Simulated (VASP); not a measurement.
# MoS2 in VASP: further runs, part 2 of 2

VASP 6.6.1. The steps go on from the part before.

## Step 4: Single point, PBE+D3(BJ) (layers slid over each other)

Input file INCAR:

```
PREC = Accurate
ENCUT = 400
EDIFF = 1E-6
ISMEAR = 0
SIGMA = 0.05
LREAL = False
LASPH = True
NELM = 120
ALGO = Normal
ISIF = 2
LWAVE = False
LCHARG = False
LDIPOL = True
IDIPOL = 3
DIPOL = 0.5 0.5 0.389
GGA = PE
IVDW = 12
NBANDS = 35
GGA_COMPAT = False
NELMDL = -8
```

Input file KPOINTS:

```
regular mesh
0
Gamma
  9 9 1
```

Input file POSCAR:

```
MoS2
1.0
    3.1540344390      0.0000000000      0.0000000000
   -1.5770172195      2.7314739486      0.0000000000
    0.0000000000      0.0000000000     23.7698274688
Mo S
2 4
Direct
    0.0000000000      0.0000000000      0.2552587677
    1.0000000000      1.5000000000      0.5234522892
    0.3333333333      0.6666666667      0.3212018995
    0.3333333333      0.6666666667      0.1893156358
    0.6666666667      0.8333333333      0.5893954210
    0.6666666667      0.8333333333      0.4575091573
```

Potentials or basis: VASP PAW PBE potentials, release 64 (Mo_sv, S).

Started as:

```sh
> cat potpaw_PBE.64/Mo_sv/POTCAR potpaw_PBE.64/S/POTCAR > POTCAR
> mpirun -np 1 vasp_std > vasp.out
```

OUTCAR:

```text
PREC = Accurate
   ENCUT = 400
   EDIFF = 1E-6
   ISMEAR = 0
   LREAL = False
   LASPH = True
   NELM = 120
   ISIF = 2
   GGA = PE
   IVDW = 12
   NELMDL = -8
 IVDW          = 12

 ion  position               nearest neighbor table
   1  0.000  0.000  0.255-   3 2.40   3 2.40   3 2.40   4 2.40   4 2.40   4 2.40
   2  0.000  0.500  0.523-   5 2.40   5 2.40   5 2.40   6 2.40   6 2.40   6 2.40
   3  0.333  0.667  0.321-   1 2.40   1 2.40   1 2.40
   4  0.333  0.667  0.189-   1 2.40   1 2.40   1 2.40
   5  0.667  0.833  0.589-   2 2.40   2 2.40   2 2.40
   6  0.667  0.833  0.458-   2 2.40   2 2.40   2 2.40

  LATTYP: Found a hexagonal cell.
 ALAT       =     3.1540344390
 C/A-ratio  =     7.5363246434

  Lattice vectors:

 A1 = (   3.1540344390,   0.0000000000,   0.0000000000)
 A2 = (  -1.5770172195,   2.7314739486,   0.0000000000)
 A3 = (   0.0000000000,   0.0000000000,  23.7698274688)

Analysis of symmetry for initial positions (statically):
=====================================================================
 Subroutine PRICEL returns:
 Original cell was already a primitive cell.

 Routine SETGRP: Setting up the symmetry group for a
 hexagonal supercell.

 Subroutine GETGRP returns: Found  4 space group operations
 (whereof  2 operations were pure point group operations)
 out of a pool of 24 trial point group operations.

The static configuration has the point symmetry C_1h.
 The point group associated with its full space group is C_2h.

Analysis of symmetry for dynamics (positions and initial velocities):
=====================================================================
 Subroutine PRICEL returns:
 Original cell was already a primitive cell.

 Routine SETGRP: Setting up the symmetry group for a
 hexagonal supercell.

 Subroutine GETGRP returns: Found  4 space group operations
 (whereof  2 operations were pure point group operations)
 out of a pool of 24 trial point group operations.

The dynamic configuration has the point symmetry C_1h.
[... 137 lines left out ...]
   LRPA    =     F    only Hartree local field effects (RPA)
 non-spin polarized calculation
 Gauss-broadening in eV      SIGMA  =   0.05
  energy-cutoff  :      400.00
  volume of cell :      204.78
 maximum number of plane-waves:      3743
 NGX is ok and might be reduce to    24
   NGX = 11   NGY = 11   NGZ = 77

 dipolmoment           0.000000      0.000000      0.000111 electrons x Angstroem

 number of electron      52.0000004 magnetization

 dipolmoment           0.000000      0.000000     -0.000002 electrons x Angstroem

 Free energy of the ion-electron system (eV)
  ---------------------------------------------------
  ext. energy  EPLUGINS =         0.00000000
  ---------------------------------------------------
  free energy    TOTEN  =       -43.62431958 eV

  energy without entropy =      -43.62431958  energy(sigma->0) =      -43.62431958

 E-fermi :   1.4065     XC(G=0):  -6.0910

 val. band max:        1.0990547219   @ k =   0.0000   0.0000   0.0000
 cond. band min:       2.5436370626   @ k =   0.3333   0.3333   0.0000
 fundamental gap:      1.4445823407
 Fermi energy:         1.4064818170

 k-point     1 :       0.0000    0.0000    0.0000
  band No.  band energies     occupation
      1     -60.0648      2.00000
      2     -60.0648      2.00000
      3     -34.2295      2.00000
      4     -34.2294      2.00000
      5     -33.9890      2.00000
      6     -33.9889      2.00000
[... 901 lines left out ...]
     34       5.6351      0.00000
     35       7.5602      0.00000

 [... further k-points ...]

------------------------ aborting loop because EDIFF is reached ----------------------------------------

 vacuum level on the upper side and lower side of the slab       (xc-potential included)        -0.157        -0.159

 Edisp (eV)   -2.18844

 E8    (eV) :    -0.9134

  FORCE on cell =-STRESS in cart. coord.  units (eV):
  Direction    XX          YY          ZZ          XY          YZ          ZX
  --------------------------------------------------------------------------------------
  -------------------------------------------------------------------------------------
  Total      -0.43126    -0.42986    -0.43394    -0.00122     0.14948     0.25890
  in kB      -3.37413    -3.36313    -3.39510    -0.00953     1.16948     2.02560
  external pressure =       -3.38 kB  Pullay stress =        0.00 kB

 VOLUME and BASIS-vectors are now :
 -----------------------------------------------------------------------------
  energy-cutoff  :      400.00
  volume of cell :      204.78
      direct lattice vectors                 reciprocal lattice vectors
     3.154034439  0.000000000  0.000000000     0.317054243  0.183051352  0.000000000
    -1.577017220  2.731473949  0.000000000     0.000000000  0.366102705  0.000000000
     0.000000000  0.000000000 23.769827469     0.000000000  0.000000000  0.042070141

 POSITION                                       TOTAL-FORCE (eV/Angst)
 -----------------------------------------------------------------------------------
      0.00000      0.00000      6.06746        -0.020701     -0.011952      0.029817
     -0.78851      1.36574     12.44237         0.020701      0.011952     -0.029817
     -0.00000      1.82098      7.63491        -0.047648     -0.027510     -0.059864
     -0.00000      1.82098      4.50000         0.002872      0.001658      0.017822
      0.78851      2.27623     14.00983        -0.002872     -0.001658     -0.017822
      0.78851      2.27623     10.87491         0.047648      0.027510      0.059864
 -----------------------------------------------------------------------------------
    total drift:                                0.000000     -0.000000     -0.000008

  FREE ENERGIE OF THE ION-ELECTRON SYSTEM (eV)
  ---------------------------------------------------
  free  energy   TOTEN  =       -45.8127572297 eV

  energy  without entropy=      -45.8127572297  energy(sigma->0) =      -45.81275723

 vacuum level on the upper side and lower side of the slab         6.534         6.533
```

stdout:

```text
POSCAR found type information on POSCAR MoS
 POSCAR found :  2 types and       6 ions
 scaLAPACK will be used
 LDA part: xc-table for (Slater+PW92), standard interpolation
 POSCAR, INCAR and KPOINTS ok, starting setup
 FFT: planning ... GRIDC
 FFT: planning ... GRID_SOFT
 FFT: planning ... GRID
 WAVECAR not read
 entering main loop
```

It took 6.4 min on 1 thread of Intel Xeon 8259CL, shared host; peak memory 0.34 GiB.

What came out:

* Free energy: -45.8128 eV
* Largest force: 0.081 eV/Å
* Band gap on the k mesh: 1.44 eV (least direct gap 1.76 eV)
* Dispersion energy per atom: -0.365 eV

Forces in eV/Å, atoms in the order of the input:
```
Mo  -0.021 -0.012  0.030
Mo   0.021  0.012 -0.030
S   -0.048 -0.028 -0.060
S    0.003  0.002  0.018
S   -0.003 -0.002 -0.018
S    0.048  0.028  0.060
```

Caveat: the cell differs from its parent crystal (layers slid over each other).

## Step 5: The runs side by side

| cell | gap on the mesh (eV) | largest force (eV/Å) |
| --- | --- | --- |
| as given, atomic positions A | 1.47 | 0.05 |
| as given, atomic positions B | 1.44 | 0.09 |
| as given, atomic positions C | 1.44 | 0.08 |

Alike in all rows: task single point; level PBE+D3(BJ); potentials or basis VASP PAW PBE potentials, release 64 (Mo_sv, S); no spin polarisation; k mesh 9 × 9 × 1; cutoff (eV) 400; smearing gaussian 0.05 eV.

Total energies depend on the potentials used, so only differences within one code and one set of settings carry meaning.
